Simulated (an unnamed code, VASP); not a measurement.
## Tc in VASP and in the unnamed code

```xyz
2
Lattice="2.7581 0.0000 0.0000 -1.3791 2.3886 0.0000 0.0000 0.0000 4.4271" Properties=species:S:1:pos:R:3 pbc="T T T"
Tc    1.3791    0.7962    3.3203
Tc    0.0000    1.5924    1.1068
```

Alike in both runs: task single point; functional r2SCAN; k mesh 11 × 11 × 6; occupations fermi-dirac, width 0.05 eV; no spin polarisation.

|  | VASP | unnamed code |
| --- | --- | --- |
| version | VASP 6.6.1 | unnamed code |
| potentials or method | VASP PAW PBE potentials, release 64 (Tc_sv) | unnamed-code PAW earlier set |
| plane-wave cutoff (eV) | 620 | 500 |
| valence electrons in the cell | 30 | 30 |

```csv
,VASP,unnamed code,unnamed code less VASP
gap on the k mesh at the Fermi level (eV),none,none,-
pressure (GPa),-8.0,-8.0,-0.09
"traceless stress, the component that is largest in VASP (GPa)",0.15,0.19,+0.047
```

VASP's potentials were made for PBE, not for r2SCAN. A gap of «none» marks a metal or a gap that the smearing closes.

Time and hardware:

|  | VASP | unnamed code |
| --- | --- | --- |
| wall time | not given | 1.2 s |
| run on | 1 core | 2 threads |
| processor | Intel Xeon Platinum 8488C (Sapphire Rapids) | Intel Xeon 6975P-C (Granite Rapids) |
| launch command | `mpirun -np 1 vasp_std > vasp.out` | `dft run input.yaml --threads 2 --pin off --max-ram 5632MiB --backend cpu --events-out ev --progress --plain --runs-dir out` |

Each run was timed once on a shared host, so it is rough. A time includes anything else that the run computed. The unnamed code was a development build.
